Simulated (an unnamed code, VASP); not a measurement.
Be4ZnTe in VASP and in the unnamed code

Contents of INCAR:

```
PREC     = Accurate       # precision mode
ENCUT    = 600            # plane-wave cutoff, eV
EDIFF    = 1E-7           # SCF threshold, eV
ISMEAR   = 0              # smearing method
SIGMA    = 0.1            # smearing width, eV
LREAL    = F              # projectors in reciprocal space
LASPH    = T              # aspherical terms in the spheres
NELM     = 120            # most SCF steps
ALGO     = Normal         # electronic algorithm
ISIF     = 3              # what is computed and relaxed
LWAVE    = F              # write WAVECAR
LCHARG   = F              # write CHGCAR
GGA      = PE             # functional
IBRION   = 2              # ionic algorithm
NSW      = 80             # ionic steps
EDIFFG   = -0.001         # ionic threshold
GGA_COMPAT= F            
NELMIN   = 4
```

KPOINTS

```
regular mesh
0
Gamma
  10 10 4
```

POSCAR

```
Be4ZnTe
1.0
    3.2503848577     -1.8546605024     -0.0167533539
    3.2503848577      1.8546605024     -0.0167533539
   -0.4415056536      0.0000000000      7.2646531255
Be Zn Te
4 1 1
Direct
    0.4035313235      0.4035313235      0.4531558362
    0.1870340015      0.1870340015      0.1660154131
    0.0792265102      0.0792265102      0.4551748328
    0.7315013522      0.7315013522      0.3533171670
    0.7572604207      0.7572604207      0.6510056922
    0.8442074092      0.8442074092      0.0113310585
```

Input for the unnamed code:

```yaml
crystal:
  lattice:
    - [3.2503848577, -1.8546605024, -0.0167533539]
    - [3.2503848577, 1.8546605024, -0.0167533539]
    - [-0.4415056536, 0.0, 7.2646531255]
  atoms:
    - { symbol: Be, position: [0.4035313235, 0.4035313235, 0.4531558362] }
    - { symbol: Be, position: [0.1870340015, 0.1870340015, 0.1660154131] }
    - { symbol: Be, position: [0.0792265102, 0.0792265102, 0.4551748328] }
    - { symbol: Be, position: [0.7315013522, 0.7315013522, 0.353317167] }
    - { symbol: Zn, position: [0.7572604207, 0.7572604207, 0.6510056922] }
    - { symbol: Te, position: [0.8442074092, 0.8442074092, 0.0113310585] }
basis:
  ecutwfc: 420
kpoints:
  mp_grid: { grid: [10, 10, 4] }
hamiltonian:
  xc: pbe
scf:
  occupations: { method: gaussian, width: 0.1 }
output:
  forces: true
  stress: true
  eigenvalues: true
relax:
  adjacent_minimum: "off"
  f_tol: 0.001
  max_steps: 60
  cell: { stress_tol: 0.01 }
```

Alike in both runs: task relaxation of cell and atoms; functional PBE; k mesh 10 × 10 × 4; occupations gaussian, width 0.1 eV; no spin polarisation.

|  | VASP | unnamed code |
| --- | --- | --- |
| version | VASP 6.6.1 | unnamed code |
| potentials or method | VASP PAW PBE potentials, release 64 (Be, Zn, Te) | scalar-relativistic, plane waves, PAW |
| plane-wave cutoff (eV) | 600 | 420 |
| valence electrons in the cell | 26 | 36 |

```csv
,VASP,unnamed code,unnamed code less VASP
"gap on the k mesh at the Fermi level, each at its own relaxed structure (eV)",none,none,-
relaxed volume (Å³/atom),14.62,14.60,-0.026
relaxed length of the cell vector where the two differ most in proportion (Å),7.285,7.280,-0.0057
```

A gap of «none» marks a metal or a gap that the smearing closes. VASP's potentials hold 26 valence electrons a cell and the unnamed code's 36, so a difference there can come from the potentials and not from the codes.

Spin-orbit coupling is off throughout.

Run times:

|  | VASP | unnamed code |
| --- | --- | --- |
| wall time | not given | 20 s |
| run on | 1 core | 3 threads |
| processor | Intel Xeon Platinum 8259CL (Skylake/Cascade Lake) | Intel Xeon 6975P-C (Granite Rapids) |
| launch command | `mpirun -np 1 vasp_std > vasp.out` | `dft run input.yaml --threads 3 --pin off --max-ram 7680MiB --backend cpu --events-out ev --progress --plain --runs-dir out` |

Each time is that of a single run on a shared host, so it is rough. The unnamed code's time covers its whole relaxation, of 5 steps. The unnamed code was a development build. These times show the scale of the cost.
